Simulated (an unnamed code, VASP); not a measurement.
# Two plane-wave programs on Ir

```
CELL_PARAMETERS angstrom
0.00000 1.90585 1.90585
1.90585 0.00000 1.90585
1.90585 1.90585 0.00000
ATOMIC_POSITIONS crystal
Ir 0.00000 0.00000 0.00000
```

Alike in both runs: functional LDA; k mesh 17 × 17 × 17; occupations fermi-dirac, width 0.1 eV; no spin polarisation.

The unnamed code relaxed the structure, and its values are those at the end. VASP's run is a single point on that final structure, the one shown.

```csv
,VASP,unnamed code
version,VASP 6.6.1,unnamed code
potentials or method,"VASP PAW LDA potentials, release 64 (Ir)","PAW with the unnamed code's default frozen-core files, scalar-relativistic"
plane-wave cutoff (eV),500,420
valence electrons in the cell,9,17
```

|  | VASP | unnamed code | unnamed code less VASP |
| --- | --- | --- | --- |
| pressure (GPa) | 2.5 | 0.0 | -2.58 |

LDA's correlation is that of Perdew and Zunger in VASP and of Perdew and Wang (1992) in the unnamed code. VASP's potentials hold 9 valence electrons a cell and the unnamed code's 17, so a difference there can come from the potentials and not from the codes.

Neither program's run includes spin-orbit coupling.

Time and hardware:

|  | unnamed code | VASP |
| --- | --- | --- |
| wall time | 3.4 s | not given |
| run on | 1 thread | 1 core |
| processor | Arm Neoverse V1 | Intel Xeon 8259CL |
| launch command | `dft run input.yaml --threads 1 --pin off --max-ram 2048MiB --backend cpu --events-out ev --progress --plain --runs-dir out` | `mpirun -np 1 vasp_std > vasp.out` |

Each time is that of a single run on a shared host, so it is rough. The unnamed code's time covers its whole relaxation, of 2 steps. The unnamed code was a development build.
